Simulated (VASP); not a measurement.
Here is a VASP 6.6.1 calculation.

INCAR

```
ALGO     = Normal         # electronic algorithm
EDIFF    = 1E-8           # SCF threshold, eV
ENCUT    = 600            # plane-wave cutoff, eV
GGA      = CA             # functional
IBRION   = 6              # ionic algorithm
ISIF     = 3              # what is computed and relaxed
ISMEAR   = 0              # smearing method
LASPH    = True           # aspherical terms in the spheres
LCHARG   = False          # write CHGCAR
LREAL    = False          # projectors in reciprocal space
LWAVE    = False          # write WAVECAR
NELM     = 80             # most SCF steps
NFREE    = 2            
NSW      = 1              # ionic steps
POTIM    = 0.015          # step
PREC     = Accurate       # precision mode
SIGMA    = 0.01           # smearing width, eV
```

The input KPOINTS:

```
k-points
0
Gamma
  8 8 6
```

The input POSCAR:

```
SiC
1.0
    3.0275354202      0.0000000000      0.0000000000
   -1.5137677101      2.6219225848      0.0000000000
    0.0000000000      0.0000000000      4.9670711879
Si C
2 2
Direct
    0.3333333333      0.6666666667      0.0046010011
    0.6666666667      0.3333333333      0.5046010011
    0.3333333333      0.6666666667      0.3803989989
    0.6666666667      0.3333333333      0.8803989989
```

Potentials or basis: VASP PAW LDA potentials, release 64 (Si, C).

Launch:

```sh
$ cat potpaw_LDA.64/Si/POTCAR potpaw_LDA.64/C/POTCAR > POTCAR
$ mpirun -np 1 vasp_std > vasp.out
```

(1) Predict the Voigt bulk modulus.

(2) Predict the highest phonon frequency at Γ, LO-TO splitting left out.

Answers

(1) 257 GPa.

(2) 870 cm⁻¹.

Pressure term: the cell is under a pressure of 7.3 GPa, the mean of the first three numbers on the first "in kB" line of OUTCAR. By convention, VASP's IBRION = 6 tables give the curvature of the energy in logarithmic strain, while the moduli and stability follow from the slopes of stress against strain. In a stressed cell the two differ by the pressure in the nine constants of the upper-left block (C11, C12, …, C33). So 7.3 GPa was added to those nine, and the others, such as C44, are unchanged. That makes C11 557 GPa in place of 550, and the Voigt bulk modulus 257 GPa in place of 250.

Caveat: the cell is under stress, which shifts elastic constants.

Time and hardware: the LDA elastic-constant run behind this (4 atoms in its input) took 7.1 min on one MPI rank of Intel Xeon Platinum 8488C (Sapphire Rapids). The host was shared, so the time is rough.
